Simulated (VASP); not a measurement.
# Nb (Fm-3m) in VASP: relaxation of cell and atoms with PBE

Aim: the relaxation of cell and atoms of Nb with PBE.

All numbers are computed with VASP 6.6.1; they aren't measurements. Logs are shortened: lines on timing, memory, paths and dates and some standing lists are left out, and cuts for length are marked.

## Step 1: The cell of the first run

The structure is cubic, space group Fm-3m (No. 225). The conventional cell has a = 4.160 Å, b = 4.160 Å, c = 4.160 Å, α = 90.00°, β = 90.00°, γ = 90.00°. Nb (site symmetry m-3m) has 12 Nb at 2.94 Å within 3.9 Å.

This isn't the form of Nb at room conditions, which is bcc.

## Step 2: Relaxation of cell and atoms, PBE

The input, INCAR:

```
SYSTEM = Nb
  PREC = Accurate
  ENCUT = 500
  EDIFF = 1E-7
  ISMEAR = 0
  SIGMA = 0.1
  LREAL = .FALSE.
  LASPH = .TRUE.
  NELM = 120
  ALGO = Normal
  ISIF = 3
  LWAVE = .FALSE.
  LCHARG = .FALSE.
  GGA = PE
  IBRION = 2
  NSW = 100
  EDIFFG = -0.002
  GGA_COMPAT = .FALSE.
  NELMIN = 4
```

The input, KPOINTS:

```
regular mesh
0
G
  18 18 18
  0 0 0
```

The input, POSCAR:

```
Nb
1.0
    0.0000000000      2.0800838231      2.0800838231
    2.0800838231      0.0000000000      2.0800838231
    2.0800838231      2.0800838231      0.0000000000
Nb
1
Direct
    0.0000000000      0.0000000000      0.0000000000
```

Potentials or basis: VASP PAW PBE potentials, release 64 (Nb_sv).

Started as:

```
$ cat potpaw_PBE.64/Nb_sv/POTCAR > POTCAR
$ mpirun -np 1 vasp_std > vasp.out
```

OUTCAR:

```text
SYSTEM = Nb
   PREC = Accurate
   ENCUT = 500
   EDIFF = 1E-7
   ISMEAR = 0
   LREAL = .FALSE.
   LASPH = .TRUE.
   NELM = 120
   ISIF = 3
   GGA = PE
   IBRION = 2
   NSW = 100
   EDIFFG = -0.002
   NELMIN = 4

 ion  position               nearest neighbor table
   1  0.000  0.000  0.000-

  LATTYP: Found a face centered cubic cell.
 ALAT       =     4.1601676462

  Lattice vectors:

 A1 = (   0.0000000000,   2.0800838231,   2.0800838231)
 A2 = (   2.0800838231,   0.0000000000,   2.0800838231)
 A3 = (   2.0800838231,   2.0800838231,   0.0000000000)

Analysis of symmetry for initial positions (statically):
=====================================================================
 Subroutine PRICEL returns:
 Original cell was already a primitive cell.

 Routine SETGRP: Setting up the symmetry group for a
 face centered cubic supercell.

 Subroutine GETGRP returns: Found 48 space group operations
 (whereof 48 operations were pure point group operations)
 out of a pool of 48 trial point group operations.

The static configuration has the point symmetry O_h .

Analysis of symmetry for dynamics (positions and initial velocities):
=====================================================================
 Subroutine PRICEL returns:
 Original cell was already a primitive cell.

 Routine SETGRP: Setting up the symmetry group for a
 face centered cubic supercell.

 Subroutine GETGRP returns: Found 48 space group operations
 (whereof 48 operations were pure point group operations)
 out of a pool of 48 trial point group operations.

The dynamic configuration has the point symmetry O_h .

 Subroutine INISYM returns: Found 48 space group operations
 (whereof 48 operations are pure point group operations),
 and found     1 'primitive' translations

----------------------------------------------------------------------------------------

                                     Primitive cell

  volume of cell :      18.0000

  direct lattice vectors                    reciprocal lattice vectors
     0.000000000  2.080083823  2.080083823    -0.240374928  0.240374928  0.240374928
     2.080083823  0.000000000  2.080083823     0.240374928 -0.240374928  0.240374928
     2.080083823  2.080083823  0.000000000     0.240374928  0.240374928 -0.240374928

  length of vectors
     2.941682754  2.941682754  2.941682754     0.416341589  0.416341589  0.416341589

  position of ions in fractional coordinates (direct lattice)
     0.000000000  0.000000000  0.000000000

  ion indices of the primitive-cell ions
   primitive index   ion index
                 1           1

----------------------------------------------------------------------------------------

 KPOINTS: regular mesh

Automatic generation of k-mesh.
 Grid dimensions read from file:
 generate k-points for:   18   18   18

 Generating k-lattice:

  Cartesian coordinates                     Fractional coordinates (reciprocal lattice)
    -0.013354163  0.013354163  0.013354163     0.055555556  0.000000000  0.000000000
     0.013354163 -0.013354163  0.013354163     0.000000000  0.055555556  0.000000000
     0.013354163  0.013354163 -0.013354163     0.000000000  0.000000000  0.055555556

  Length of vectors
     0.023130088  0.023130088  0.023130088

  Shift w.r.t. Gamma in fractional coordinates (k-lattice)
     0.000000000  0.000000000  0.000000000

 Subroutine IBZKPT returns following result:
 ===========================================

 Found    195 irreducible k-points:

 Following reciprocal coordinates:
            Coordinates               Weight
  0.000000  0.000000  0.000000      1.000000
  0.055556  0.000000  0.000000      8.000000
  0.111111  0.000000  0.000000      8.000000
  0.166667  0.000000  0.000000      8.000000
  0.222222  0.000000  0.000000      8.000000
  0.277778  0.000000  0.000000      8.000000
[... 16 lines left out ...]
 -0.277778  0.055556  0.000000     24.000000
 -0.222222  0.055556  0.000000     24.000000
 [... further k-points ...]
   k-points           NKPTS =    195   k-points in BZ     NKDIM =    195   number of bands    NBANDS=     10
   number of dos      NEDOS =    301   number of ions     NIONS =      1
   total plane-waves  NPLWV =  13824
   dimension x,y,z NGX =    24 NGY =   24 NGZ =   24
   dimension x,y,z NGXF=    48 NGYF=   48 NGZF=   48
   ions per type =               1
   NGX,Y,Z   is equivalent  to a cutoff of  13.56, 13.56, 13.56 a.u.
   NGXF,Y,Z  is equivalent  to a cutoff of  27.13, 27.13, 27.13 a.u.
 SYSTEM =  Nb
   PREC   = accura    normal or accurate (medium, high low for compatibility)
   ISTART =      0    job   : 0-new  1-cont  2-samecut
   ICHARG =      2    charge: 1-file 2-atom 10-const
   ISPIN  =      1    spin polarized calculation?
   LNONCOLLINEAR =      F non collinear calculations
   LSORBIT =      F    spin-orbit coupling
   LASPH  =      T    aspherical Exc in radial PAW
   ENCUT  =  500.0 eV  36.75 Ry    6.06 a.u.   5.36  5.36  5.36*2*pi/ulx,y,z
   NELM   =    120;   NELMIN=  4; NELMDL= -5     # of ELM steps
   EDIFF  = 0.1E-06   stopping-criterion for ELM
   LREAL  =      F    real-space projection
   EDIFFG = -.2E-02   stopping-criterion for IOM
   NSW    =    100    number of steps for IOM
   IBRION =      2    ionic relax: 0-MD 1-quasi-New 2-CG
   NFREE  =      1    steps in history (QN), initial steepest desc. (CG)
   ISIF   =      3    stress and relaxation
   ISYM   =      2    0-nonsym 1-usesym 2-fastsym
   POTIM  = 0.5000    time-step for ionic-motion
   TEBEG  =    0.0;   TEEND  =   0.0 temperature during run
   PSTRESS=    0.0 pullay stress
   NELECT =      13.0000    total number of electrons
   NUPDOWN=      -1.0000    fix difference up-down
   EMIN   =  10.00;   EMAX   =-10.00  energy-range for DOS
   EFERMI =   0.00;   METHOD = LEGACY
   ISMEAR =     0;   SIGMA  =   0.10  broadening in eV -4-tet -1-fermi 0-gaus
   EFERMI_NEDOS =   21; number of points for ismear=-14 and -15
   IALGO  =     38    algorithm
   IMIX   =      4    mixing-type and parameters
     AMIX     =   0.40;   BMIX     =  1.00
     AMIX_MAG =   1.60;   BMIX_MAG =  1.00
  volume/ion in A,a.u.               =      18.00       121.47
  Fermi-wavevector in a.u.,A,eV,Ry     =   1.468808  2.775645 29.353179  2.157398
  Thomas-Fermi vector in A             =   2.584261
   LORBIT       =      0    0 simple, 1 ext, 2 COOP (PROOUT), +10 PAW based schemes
   GGA     = PE    functional components
   LHFCALC =     F    Hartree Fock is set to
   AEXX    =    0.0000 exact exchange contribution
   IVDW    =     0    specifies the selected vdW correction
   LEPSILON=     F    determine dielectric tensor
   LRPA    =     F    only Hartree local field effects (RPA)
 conjugate gradient relaxation of ions
 non-spin polarized calculation
 Gauss-broadening in eV      SIGMA  =   0.10
  energy-cutoff  :      500.00
  volume of cell :       18.00
 maximum number of plane-waves:       471
 NGX is ok and might be reduce to    24

--------------------------------------- Ionic step        1  -------------------------------------------

 number of electron      13.0000000 magnetization

 Free energy of the ion-electron system (eV)
  ---------------------------------------------------
  ext. energy  EPLUGINS =         0.00000000
  ---------------------------------------------------
  free energy    TOTEN  =        -9.88190612 eV

  energy without entropy =       -9.87537095  energy(sigma->0) =       -9.87863853

------------------------ aborting loop because EDIFF is reached ----------------------------------------

  FORCE on cell =-STRESS in cart. coord.  units (eV):
  Direction    XX          YY          ZZ          XY          YZ          ZX
  --------------------------------------------------------------------------------------
  -------------------------------------------------------------------------------------
  Total        0.7835600      0.7835600      0.7835600     -0.0000000      0.0000000     -0.0000000
  in kB       69.7445601     69.7445601     69.7445601     -0.0000000      0.0000000     -0.0000000
  external PRESSURE =      69.7445601 kB  Pullay stress =       0.0000000 kB
[... 90 lines left out ...]
  energy  without entropy=       -9.8903878483  energy(sigma->0) =       -9.89371919

--------------------------------------- Ionic step        4  -------------------------------------------

 number of electron      13.0000001 magnetization

 Free energy of the ion-electron system (eV)
  ---------------------------------------------------
  ext. energy  EPLUGINS =         0.00000000
  ---------------------------------------------------
  free energy    TOTEN  =        -9.89705751 eV

  energy without entropy =       -9.89039981  energy(sigma->0) =       -9.89372866

 E-fermi :  11.0088     XC(G=0): -12.3054

 val. band max:       10.9824312670   @ k =   0.4444   0.3333   0.1111
 cond. band min:      11.0118537516   @ k =   0.0556   0.0000   0.0000
 fundamental gap:      0.0294224847
 Fermi energy:        11.0087900916

 k-point     1 :       0.0000    0.0000    0.0000
  band No.  band energies     occupation
      1     -43.7915      2.00000
      2     -19.1743      2.00000
      3     -19.1743      2.00000
      4     -19.1743      2.00000
      5       4.7708      2.00000
      6      11.1032      0.18191
      7      11.1032      0.18190
      8      11.1032      0.18190
      9      13.7059      0.00000
     10      13.7059      0.00000
[... 287 lines left out ...]
 k-point    24 :      -0.2222    0.0556    0.0000
  band No.  band energies     occupation
      1     -43.6966      2.00000
      2     -19.7614      2.00000
      3     -19.2884      2.00000
      4     -19.2353      2.00000
      5       6.5825      2.00000
      6      10.2058      2.00000
      7      11.4524      0.00000
      8      11.5726      0.00000
      9      13.3033      0.00000
     10      14.1540      0.00000

 [... further k-points ...]

------------------------ aborting loop because EDIFF is reached ----------------------------------------

  FORCE on cell =-STRESS in cart. coord.  units (eV):
  Direction    XX          YY          ZZ          XY          YZ          ZX
  --------------------------------------------------------------------------------------
  -------------------------------------------------------------------------------------
  Total       -0.0007630     -0.0007630     -0.0007630      0.0000000     -0.0000000      0.0000000
  in kB       -0.0653046     -0.0653046     -0.0653046      0.0000000     -0.0000000      0.0000000
  external PRESSURE =      -0.0653046 kB  Pullay stress =       0.0000000 kB
[... 16 lines left out ...]
  FREE ENERGIE OF THE ION-ELECTRON SYSTEM (eV)
  ---------------------------------------------------
  free  energy   TOTEN  =        -9.8970575112 eV

  energy  without entropy=       -9.8903998115  energy(sigma->0) =       -9.89372866

 reached required accuracy - stopping structural energy minimisation
```

It took 54 s on 1 thread of Intel Xeon 8481C, shared host; peak memory 0.17 GiB.

Results:

```
Free energy                           : -9.8971 eV
Relaxed volume                        : 18.72 Å³/atom
Relaxed cell                          : a = 2.980 Å, b = 2.980 Å, c = 2.980 Å, α = 60.00°, β = 60.00°, γ = 60.00°
Space group after relaxing (to 0.1 Å) : Fm-3m (No. 225)
Energy gained by relaxing             : 15.2 meV/atom
Ionic steps                           : 4
Pressure after relaxing               : 0.0 GPa
Band gap on the k mesh                : zero (an odd number of electrons rules out a gap without spin polarisation)
```

The path:
```csv
step,energy change (eV),largest force (eV/Å),pressure (GPa),volume (Å³)
1,0.0000,0.0000,6.97,18.00
2,0.0332,0.0000,-10.45,20.12
3,-0.0151,0.0000,-0.14,18.73
4,-0.0152,0.0000,-0.01,18.72
```

Final structure:
```cif
data_structure
_symmetry_space_group_name_H-M 'P 1'
_symmetry_Int_Tables_number 1
_cell_length_a 2.9804
_cell_length_b 2.9804
_cell_length_c 2.9804
_cell_angle_alpha 60.000
_cell_angle_beta 60.000
_cell_angle_gamma 60.000
_cell_volume 18.72
loop_
_atom_site_label
_atom_site_type_symbol
_atom_site_fract_x
_atom_site_fract_y
_atom_site_fract_z
_atom_site_occupancy
Nb1 Nb 0.00000 0.00000 0.00000 1
```

Levels at points of the mesh, in eV from the Fermi level:
| k point | band 3 | band 4 | band 5 | band 6 | band 7 | band 8 | band 9 | band 10 |
| --- | --- | --- | --- | --- | --- | --- | --- | --- |
| (0.00, 0.00, 0.00) | -30.18 | -30.18 | -6.24 | 0.09 | 0.09 | 0.09 | 2.70 | 2.70 |
| (0.50, 0.00, 0.00) | -30.34 | -30.34 | -3.85 | -0.09 | -0.09 | 1.37 | 4.66 | 4.66 |
| (0.50, 0.50, 0.00) | -30.61 | -30.61 | -4.07 | -3.34 | 3.59 | 4.65 | 5.22 | 5.22 |

The gap in the log of VASP goes by the Fermi energy; the results here count the filled bands.